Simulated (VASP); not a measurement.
# GaP: single point with LDA

The system is GaP.

```
Ga P
1.0
     0.00000    2.69570    2.69570
     2.69570    0.00000    2.69570
     2.69570    2.69570    0.00000
Ga P
1 1
Direct
  0.00000 0.00000 0.00000
  0.75000 0.75000 0.75000
```

```yaml
Program: VASP 6.6.1
Task: single point
Functional: LDA
Potentials_or_basis: VASP PAW LDA potentials, release 64 (Ga_d, P)
Cutoff: 500 eV
k_mesh: 8 × 8 × 8
Occupations: gaussian, width 0.02 eV
Spin: no spin polarisation
Dipole_correction: no
Further_INCAR_settings: ALGO = Normal; EDIFF = 1e-06; NBANDS = 16
```

```yaml
Pressure: 0.1 GPa
Band_gap_on_the_k_mesh: 1.43 eV (least direct gap 1.91 eV)
```

Levels at points of the mesh, in eV from the valence-band top:
```csv
k point,band 5,band 6,band 7,band 8,band 9,band 10,band 11,band 12,band 13,band 14
"(0.00, 0.00, 0.00)",-14.66,-12.76,0.00,0.00,0.00,1.91,3.78,3.78,3.78,8.64
"(0.50, 0.00, 0.00)",-14.65,-10.57,-6.90,-1.18,-1.18,1.62,4.62,4.62,8.11,10.88
"(0.50, 0.50, 0.00)",-14.63,-9.60,-7.00,-2.82,-2.82,1.43,1.65,10.70,10.70,11.27
```

Run time: 14 s on 1 thread of Intel Xeon 8481C, with other jobs on the host, peak memory 0.14 GiB.

A k mesh can miss the band edges.
